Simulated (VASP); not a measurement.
# CaO (Fm-3m) in VASP: notebook

CaO is run at these levels: r2SCAN; tasks: single point, relaxation of cell and atoms.

All numbers are computed with VASP 6.6.1; they aren't measurements. Logs are shortened: lines on timing, memory, paths and dates and some standing lists are left out, and cuts for length are marked.

## 1. The cell of the first run

Symmetry: Fm-3m, No. 225, cubic system. Conventional cell: a = 4.795 Å, b = 4.795 Å, c = 4.795 Å, α = 90.00°, β = 90.00°, γ = 90.00°. Within 3.2 Å of Ca (site symmetry m-3m) lie 6 O at 2.40 Å. O (site symmetry m-3m) has 6 Ca at 2.40 Å within 3.2 Å.

## 2. Single point, r2SCAN

The input, POSCAR:

```
CaO
1.0
    0.0000000000      2.3974000132      2.3974000132
    2.3974000132      0.0000000000      2.3974000132
    2.3974000132      2.3974000132      0.0000000000
Ca O
1 1
Direct
    0.0000000000      0.0000000000      0.0000000000
    0.5000000000      0.5000000000      0.5000000000
```

The input, INCAR.step1:

```
PREC     = Accurate       # precision mode
ENCUT    = 660            # plane-wave cutoff, eV
ISMEAR   = 0              # smearing method
SIGMA    = 0.02           # smearing width, eV
LREAL    = F              # projectors in reciprocal space
LASPH    = T              # aspherical terms in the spheres
NELM     = 120            # most SCF steps
NBANDS   = 15             # bands
GGA      = PE             # functional
ALGO     = Normal         # electronic algorithm
EDIFF    = 1E-5           # SCF threshold, eV
LWAVE    = T              # write WAVECAR
LCHARG   = F              # write CHGCAR
GGA_COMPAT= F
```

The input, INCAR.step2:

```
PREC     = Accurate       # precision mode
ENCUT    = 660            # plane-wave cutoff, eV
EDIFF    = 1E-6           # SCF threshold, eV
ISMEAR   = 0              # smearing method
SIGMA    = 0.02           # smearing width, eV
LREAL    = F              # projectors in reciprocal space
LASPH    = T              # aspherical terms in the spheres
NELM     = 120            # most SCF steps
ALGO     = Normal         # electronic algorithm
ISIF     = 2              # what is computed and relaxed
LWAVE    = F              # write WAVECAR
LCHARG   = F              # write CHGCAR
METAGGA  = R2SCAN         # meta-GGA
LMIXTAU  = T            
NBANDS   = 15             # bands
ISTART   = 1            
GGA_COMPAT= F
```

The input, KPOINTS:

```
regular mesh
0
Gamma
  6 6 6
```

Potentials or basis: VASP PAW PBE potentials, release 64 (Ca_sv, O).

Started as:

```console
cat potpaw_PBE.64/Ca_sv/POTCAR potpaw_PBE.64/O/POTCAR > POTCAR
cp INCAR.step1 INCAR
mpirun -np 1 vasp_std > vasp.out
cp INCAR.step2 INCAR
mpirun -np 1 vasp_std > vasp.out
```

OUTCAR:

```text
PREC = Accurate
   ENCUT = 660
   EDIFF = 1E-6
   ISMEAR = 0
   LREAL = F
   LASPH = T
   NELM = 120
   ISIF = 2
   METAGGA = R2SCAN
   ISTART = 1

 ion  position               nearest neighbor table
   1  0.000  0.000  0.000-   2 2.40   2 2.40   2 2.40   2 2.40   2 2.40   2 2.40
   2  0.500  0.500  0.500-   1 2.40   1 2.40   1 2.40   1 2.40   1 2.40   1 2.40

  LATTYP: Found a face centered cubic cell.
 ALAT       =     4.7948000264

  Lattice vectors:

 A1 = (   0.0000000000,   2.3974000132,   2.3974000132)
 A2 = (   2.3974000132,   0.0000000000,   2.3974000132)
 A3 = (   2.3974000132,   2.3974000132,   0.0000000000)

Analysis of symmetry for initial positions (statically):
=====================================================================
 Subroutine PRICEL returns:
 Original cell was already a primitive cell.

 Routine SETGRP: Setting up the symmetry group for a
 face centered cubic supercell.

 Subroutine GETGRP returns: Found 48 space group operations
 (whereof 48 operations were pure point group operations)
 out of a pool of 48 trial point group operations.

The static configuration has the point symmetry O_h .

Analysis of symmetry for dynamics (positions and initial velocities):
=====================================================================
 Subroutine PRICEL returns:
 Original cell was already a primitive cell.

 Routine SETGRP: Setting up the symmetry group for a
 face centered cubic supercell.

 Subroutine GETGRP returns: Found 48 space group operations
 (whereof 48 operations were pure point group operations)
 out of a pool of 48 trial point group operations.

The dynamic configuration has the point symmetry O_h .

 Subroutine INISYM returns: Found 48 space group operations
 (whereof 48 operations are pure point group operations),
 and found     1 'primitive' translations

----------------------------------------------------------------------------------------

                                     Primitive cell

  volume of cell :      27.5582

  direct lattice vectors                    reciprocal lattice vectors
     0.000000000  2.397400013  2.397400013    -0.208559271  0.208559271  0.208559271
     2.397400013  0.000000000  2.397400013     0.208559271 -0.208559271  0.208559271
     2.397400013  2.397400013  0.000000000     0.208559271  0.208559271 -0.208559271

  length of vectors
     3.390435613  3.390435613  3.390435613     0.361235254  0.361235254  0.361235254

  position of ions in fractional coordinates (direct lattice)
     0.000000000  0.000000000  0.000000000
     0.500000000  0.500000000  0.500000000

  ion indices of the primitive-cell ions
   primitive index   ion index
                 1           1
                 2           2

----------------------------------------------------------------------------------------

 KPOINTS: regular mesh

Automatic generation of k-mesh.
 Grid dimensions read from file:
 generate k-points for:    6    6    6

 Generating k-lattice:

  Cartesian coordinates                     Fractional coordinates (reciprocal lattice)
    -0.034759879  0.034759879  0.034759879     0.166666667  0.000000000  0.000000000
     0.034759879 -0.034759879  0.034759879     0.000000000  0.166666667  0.000000000
     0.034759879  0.034759879 -0.034759879     0.000000000  0.000000000  0.166666667

  Length of vectors
     0.060205876  0.060205876  0.060205876

  Shift w.r.t. Gamma in fractional coordinates (k-lattice)
     0.000000000  0.000000000  0.000000000

 Subroutine IBZKPT returns following result:
 ===========================================

 Found     16 irreducible k-points:

 Following reciprocal coordinates:
            Coordinates               Weight
  0.000000  0.000000  0.000000      1.000000
  0.166667  0.000000  0.000000      8.000000
  0.333333  0.000000  0.000000      8.000000
  0.500000  0.000000  0.000000      4.000000
  0.166667  0.166667  0.000000      6.000000
  0.333333  0.166667  0.000000     24.000000
[... 8 lines left out ...]
 -0.333333  0.333333  0.166667     24.000000
 -0.333333  0.500000  0.166667     12.000000
   k-points           NKPTS =     16   k-points in BZ     NKDIM =     16   number of bands    NBANDS=     15
   number of dos      NEDOS =    301   number of ions     NIONS =      2
   total plane-waves  NPLWV =  21952
   dimension x,y,z NGX =    28 NGY =   28 NGZ =   28
   dimension x,y,z NGXF=    56 NGYF=   56 NGZF=   56
   ions per type =               1   1
   NGX,Y,Z   is equivalent  to a cutoff of  13.73, 13.73, 13.73 a.u.
   NGXF,Y,Z  is equivalent  to a cutoff of  27.46, 27.46, 27.46 a.u.
 SYSTEM =  unknown system
   PREC   = accura    normal or accurate (medium, high low for compatibility)
   ISTART =      1    job   : 0-new  1-cont  2-samecut
   ICHARG =      0    charge: 1-file 2-atom 10-const
   ISPIN  =      1    spin polarized calculation?
   LNONCOLLINEAR =      F non collinear calculations
   LSORBIT =      F    spin-orbit coupling
   LASPH  =      T    aspherical Exc in radial PAW
   ENCUT  =  660.0 eV  48.51 Ry    6.96 a.u.   7.10  7.10  7.10*2*pi/ulx,y,z
   NELM   =    120;   NELMIN=  2; NELMDL=  0     # of ELM steps
   EDIFF  = 0.1E-05   stopping-criterion for ELM
   LREAL  =      F    real-space projection
   EDIFFG = 0.1E-04   stopping-criterion for IOM
   NSW    =      0    number of steps for IOM
   IBRION =     -1    ionic relax: 0-MD 1-quasi-New 2-CG
   NFREE  =      0    steps in history (QN), initial steepest desc. (CG)
   ISIF   =      2    stress and relaxation
   ISYM   =      2    0-nonsym 1-usesym 2-fastsym
   POTIM  = 0.5000    time-step for ionic-motion
   TEBEG  =    0.0;   TEEND  =   0.0 temperature during run
   PSTRESS=    0.0 pullay stress
   NELECT =      16.0000    total number of electrons
   NUPDOWN=      -1.0000    fix difference up-down
   EMIN   =  10.00;   EMAX   =-10.00  energy-range for DOS
   EFERMI =   0.00;   METHOD = LEGACY
   ISMEAR =     0;   SIGMA  =   0.02  broadening in eV -4-tet -1-fermi 0-gaus
   EFERMI_NEDOS =   21; number of points for ismear=-14 and -15
   IALGO  =     38    algorithm
   IMIX   =      4    mixing-type and parameters
     AMIX     =   0.40;   BMIX     =  1.00
     AMIX_MAG =   1.60;   BMIX_MAG =  1.00
  volume/ion in A,a.u.               =      13.78        92.99
  Fermi-wavevector in a.u.,A,eV,Ry     =   1.365728  2.580852 25.377776  1.865214
  Thomas-Fermi vector in A             =   2.491931
   LORBIT       =      0    0 simple, 1 ext, 2 COOP (PROOUT), +10 PAW based schemes
   METAGGA = R2SCAN    functional components
   LHFCALC =     F    Hartree Fock is set to
   AEXX    =    0.0000 exact exchange contribution
   IVDW    =     0    specifies the selected vdW correction
   LEPSILON=     F    determine dielectric tensor
   LRPA    =     F    only Hartree local field effects (RPA)
 non-spin polarized calculation
 Gauss-broadening in eV      SIGMA  =   0.02
  energy-cutoff  :      660.00
  volume of cell :       27.56
 maximum number of plane-waves:      1068
   NGX = 15   NGY = 15   NGZ = 15

 number of electron      15.9999997 magnetization

 Free energy of the ion-electron system (eV)
  ---------------------------------------------------
  ext. energy  EPLUGINS =         0.00000000
  ---------------------------------------------------
  free energy    TOTEN  =       -19.45845431 eV

  energy without entropy =      -19.45845431  energy(sigma->0) =      -19.45845431

 E-fermi :   2.3083     XC(G=0): -11.1121

 val. band max:        2.0533932886   @ k =   0.0000   0.0000   0.0000
 cond. band min:       6.2422675753   @ k =   0.5000   0.5000   0.0000
 fundamental gap:      4.1888742867
 Fermi energy:         2.3083445014

 k-point     1 :       0.0000    0.0000    0.0000
  band No.  band energies     occupation
      1     -36.9706      2.00000
      2     -16.8575      2.00000
      3     -16.8575      2.00000
      4     -16.8575      2.00000
      5     -14.4336      2.00000
      6       2.0534      2.00000
      7       2.0534      2.00000
      8       2.0534      2.00000
      9       7.5437      0.00000
     10       8.9266      0.00000
     11       8.9266      0.00000
     12       8.9266      0.00000
     13      10.5344      0.00000
     14      10.5344      0.00000
     15      17.8755      0.00000

 k-point     2 :       0.1667    0.0000    0.0000
  band No.  band energies     occupation
      1     -36.9446      2.00000
      2     -17.2601      2.00000
      3     -16.8704      2.00000
      4     -16.8704      2.00000
      5     -14.0155      2.00000
      6       1.2182      2.00000
      7       1.7037      2.00000
      8       1.7037      2.00000
      9       8.6432      0.00000
     10       8.9102      0.00000
     11       9.4009      0.00000
     12       9.4009      0.00000
     13      11.1772      0.00000
     14      11.1772      0.00000
     15      18.7834      0.00000

 k-point     3 :       0.3333    0.0000    0.0000
  band No.  band energies     occupation
      1     -36.8921      2.00000
      2     -17.8550      2.00000
      3     -16.8961      2.00000
      4     -16.8961      2.00000
      5     -13.3856      2.00000
      6      -0.0414      2.00000
      7       1.1050      2.00000
      8       1.1050      2.00000
      9       9.2431      0.00000
     10      10.4938      0.00000
     11      10.4938      0.00000
     12      10.6088      0.00000
     13      12.5090      0.00000
     14      12.5090      0.00000
     15      18.2534      0.00000
[... 199 lines left out ...]
 k-point    15 :      -0.3333    0.3333    0.1667
  band No.  band energies     occupation
      1     -36.8418      2.00000
      2     -17.6741      2.00000
      3     -17.1902      2.00000
      4     -17.0575      2.00000
      5     -13.5937      2.00000
      6       0.3433      2.00000
      7       0.9701      2.00000
      8       1.0426      2.00000
      9       9.2428      0.00000
     10       9.2441      0.00000
     11      11.5053      0.00000
     12      11.8973      0.00000
     13      12.9699      0.00000
     14      15.8803      0.00000
     15      16.9155      0.00000

 k-point    16 :      -0.3333    0.5000    0.1667
  band No.  band energies     occupation
      1     -36.8341      2.00000
      2     -17.3745      2.00000
      3     -17.2904      2.00000
      4     -17.1855      2.00000
      5     -13.8675      2.00000
      6       0.8553      2.00000
      7       0.9757      2.00000
      8       1.2601      2.00000
      9       7.6634      0.00000
     10      10.4225      0.00000
     11      11.1605      0.00000
     12      12.3445      0.00000
     13      12.5619      0.00000
     14      15.9360      0.00000
     15      16.9190      0.00000

------------------------ aborting loop because EDIFF is reached ----------------------------------------

  FORCE on cell =-STRESS in cart. coord.  units (eV):
  Direction    XX          YY          ZZ          XY          YZ          ZX
  --------------------------------------------------------------------------------------
  -------------------------------------------------------------------------------------
  Total        0.1548172      0.1548172      0.1548172     -0.0000000     -0.0000000      0.0000000
  in kB        9.0007412      9.0007412      9.0007412     -0.0000000     -0.0000000      0.0000000
  external PRESSURE =       9.0007412 kB  Pullay stress =       0.0000000 kB

 VOLUME and BASIS-vectors are now :
 -----------------------------------------------------------------------------
  energy-cutoff  :      660.00
  volume of cell :       27.56
      direct lattice vectors                 reciprocal lattice vectors
     0.000000000  2.397400013  2.397400013    -0.208559271  0.208559271  0.208559271
     2.397400013  0.000000000  2.397400013     0.208559271 -0.208559271  0.208559271
     2.397400013  2.397400013  0.000000000     0.208559271  0.208559271 -0.208559271

 POSITION                                       TOTAL-FORCE (eV/Angst)
 -----------------------------------------------------------------------------------
      0.00000      0.00000      0.00000        -0.000000     -0.000000      0.000000
      2.39740      2.39740      2.39740         0.000000      0.000000     -0.000000
 -----------------------------------------------------------------------------------
    total drift:                                0.000000      0.000000      0.000000

  FREE ENERGIE OF THE ION-ELECTRON SYSTEM (eV)
  ---------------------------------------------------
  free  energy   TOTEN  =       -19.4584543115 eV

  energy  without entropy=      -19.4584543115  energy(sigma->0) =      -19.45845431
```

Wall time 86 s (1 thread of Intel Xeon 8259CL, shared host); peak memory 0.17 GiB.

Results:

```
Free energy            : -19.4585 eV
Pressure               : 0.9 GPa
Band gap on the k mesh : 4.19 eV (least direct gap 4.56 eV)
```

Caveat: the PAW data sets were made with another functional, which shifts forces and pressure a little.

## 3. Relaxation of cell and atoms, r2SCAN

This run uses another cell than the first one, of 14.77 Å³/atom.

The input, POSCAR:

```
CaO
1.0
    0.0000000000      2.4535000000      2.4535000000
    2.4535000000      0.0000000000      2.4535000000
    2.4535000000      2.4535000000      0.0000000000
Ca O
1 1
Direct
    0.0000000000      0.0000000000      0.0000000000
    0.5000000000      0.5000000000      0.5000000000
```

The input, INCAR.step1:

```
  ALGO = Normal
  EDIFF = 1E-5
  EDIFFG = -0.005
  ENCUT = 660
  GGA = PE
  GGA_COMPAT = False
  IBRION = 2
  ISIF = 3
  ISMEAR = 0
  LASPH = True
  LCHARG = False
  LREAL = False
  LWAVE = True
  NELM = 120
  NELMIN = 4
  NSW = 100
  PREC = Accurate
  SIGMA = 0.02
```

The input, INCAR.step2:

```
  ALGO = Normal
  EDIFF = 1E-7
  EDIFFG = -0.002
  ENCUT = 660
  GGA_COMPAT = False
  IBRION = 2
  ISIF = 3
  ISMEAR = 0
  ISTART = 1
  LASPH = True
  LCHARG = False
  LMIXTAU = True
  LREAL = False
  LWAVE = False
  METAGGA = R2SCAN
  NELM = 120
  NELMIN = 4
  NSW = 100
  PREC = Accurate
  SIGMA = 0.02
```

The input, KPOINTS:

```
k-points
0
Gamma
  6 6 6
```

Potentials or basis: VASP PAW PBE potentials, release 64 (Ca_sv, O).

Started as:

```console
cat potpaw_PBE.64/Ca_sv/POTCAR potpaw_PBE.64/O/POTCAR > POTCAR
cp INCAR.step1 INCAR
mpirun -np 1 vasp_std > vasp.out
cp INCAR.step2 INCAR
mpirun -np 1 vasp_std > vasp.out
```

Wall time 5.9 min (1 thread of Intel Xeon 8259CL, shared host); peak memory 0.19 GiB.

It converged, with:

* Free energy: -19.4624 eV
* Relaxed volume: 13.89 Å³/atom
* Relaxed cell: a = 3.399 Å, b = 3.399 Å, c = 3.399 Å, α = 60.00°, β = 60.00°, γ = 60.00°
* Space group after relaxing (to 0.1 Å): Fm-3m (No. 225)
* Energy gained by relaxing: 18.3 meV/atom
* Ionic steps: 3
* Pressure after relaxing: 0.0 GPa
* Band gap on the k mesh: 4.19 eV (least direct gap 4.57 eV)

Step by step:
| step | energy change (eV) | largest force (eV/Å) | pressure (GPa) | volume (Å³) |
| --- | --- | --- | --- | --- |
| 1 | 0.0000 | 0.0000 | -6.31 | 29.54 |
| 2 | -0.0308 | 0.0000 | 2.96 | 27.12 |
| 3 | -0.0367 | 0.0000 | 0.01 | 27.77 |

Final structure:
```xyz
2
Lattice="0.0000 2.4037 2.4037 2.4037 0.0000 2.4037 2.4037 2.4037 0.0000" Properties=species:S:1:pos:R:3 pbc="T T T"
Ca    0.0000    0.0000    0.0000
O     2.4037    2.4037    2.4037
```

Levels at points of the mesh, in eV from the valence-band top:
| k point | band 6 | band 7 | band 8 | band 9 | band 10 | band 11 |
| --- | --- | --- | --- | --- | --- | --- |
| (0.00, 0.00, 0.00) | 0.00 | 0.00 | 0.00 | 5.42 | 6.85 | 6.85 |
| (0.50, 0.00, 0.00) | -2.60 | -1.20 | -1.20 | 7.70 | 9.04 | 9.04 |
| (0.50, 0.50, 0.00) | -1.29 | -0.37 | -0.37 | 4.19 | 8.76 | 9.63 |

Caveat: the PAW data sets were made with another functional, which shifts forces and pressure a little. r2SCAN opens gaps a little over a GGA but as a rule still falls short of measured ones.
